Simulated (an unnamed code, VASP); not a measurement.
**Two plane-wave programs on BaPb26S27**

```
CELL_PARAMETERS angstrom
0.00000 8.89725 8.89725
8.89725 0.00000 8.89725
8.89725 8.89725 0.00000
ATOMIC_POSITIONS crystal
Ba 0.00000 0.00000 0.00000
Pb 0.00000 0.00000 0.33333
Pb 0.00000 0.00000 0.66667
Pb 0.00000 0.33333 0.00000
Pb 0.00000 0.33333 0.33333
Pb 0.00000 0.33333 0.66667
Pb 0.00000 0.66667 0.00000
Pb 0.00000 0.66667 0.33333
Pb 0.00000 0.66667 0.66667
Pb 0.33333 0.00000 0.00000
Pb 0.33333 0.00000 0.33333
Pb 0.33333 0.00000 0.66667
Pb 0.33333 0.33333 0.00000
Pb 0.33333 0.33333 0.33333
Pb 0.33333 0.33333 0.66667
Pb 0.33333 0.66667 0.00000
Pb 0.33333 0.66667 0.33333
Pb 0.33333 0.66667 0.66667
Pb 0.66667 0.00000 0.00000
Pb 0.66667 0.00000 0.33333
Pb 0.66667 0.00000 0.66667
Pb 0.66667 0.33333 0.00000
Pb 0.66667 0.33333 0.33333
Pb 0.66667 0.33333 0.66667
Pb 0.66667 0.66667 0.00000
Pb 0.66667 0.66667 0.33333
Pb 0.66667 0.66667 0.66667
S 0.16667 0.16667 0.16667
S 0.16667 0.16667 0.50000
S 0.16667 0.16667 0.83333
S 0.16667 0.50000 0.16667
S 0.16667 0.50000 0.50000
S 0.16667 0.50000 0.83333
S 0.16667 0.83333 0.16667
S 0.16667 0.83333 0.50000
S 0.16667 0.83333 0.83333
S 0.50000 0.16667 0.16667
S 0.50000 0.16667 0.50000
S 0.50000 0.16667 0.83333
S 0.50000 0.50000 0.16667
S 0.50000 0.50000 0.50000
S 0.50000 0.50000 0.83333
S 0.50000 0.83333 0.16667
S 0.50000 0.83333 0.50000
S 0.50000 0.83333 0.83333
S 0.83333 0.16667 0.16667
S 0.83333 0.16667 0.50000
S 0.83333 0.16667 0.83333
S 0.83333 0.50000 0.16667
S 0.83333 0.50000 0.50000
S 0.83333 0.50000 0.83333
S 0.83333 0.83333 0.16667
S 0.83333 0.83333 0.50000
S 0.83333 0.83333 0.83333
```

Alike in both runs: task electric field gradients; functional PBE; k mesh 2 × 2 × 2; occupations fermi-dirac, width 0.01 eV; no spin polarisation.

|  | VASP | unnamed code |
| --- | --- | --- |
| version | VASP 6.6.1 | unnamed code |
| potentials or method | VASP PAW PBE potentials, release 64 (Ba_sv, Pb_d, S) | plane-wave PAW, scalar-relativistic |
| plane-wave cutoff (eV) | 520 | 420 |
| valence electrons in the cell | 536 | 536 |

```tsv
	VASP	unnamed code	unnamed code less VASP
gap on the k mesh at the Fermi level (eV)	0.52	0.51	-0.008
pressure (GPa)	2.7	2.7	0.00
rms of the force components (eV/Å)	0.114	0.098	-0.0158
size of Vzz on the site where it differs most (V/Å²)	2.7	1.1	-1.64
```

Atom by atom the forces differ by 0.016 eV/Å (rms over components). The functional is the same, so the differences come from potentials, cutoffs and numerics.

Spin-orbit coupling is off throughout.

Cost of the runs:

- unnamed code: 60 s of wall time on 4 threads of an Arm Neoverse V2, started by `dft run input.yaml --threads 4 --pin off --max-ram 8192MiB --backend cpu --events-out ev --progress --plain --runs-dir out`.

Each run was timed once on a host shared with other jobs, which can slow it. A run may also have computed things that aren't shown. The unnamed code was a development build.
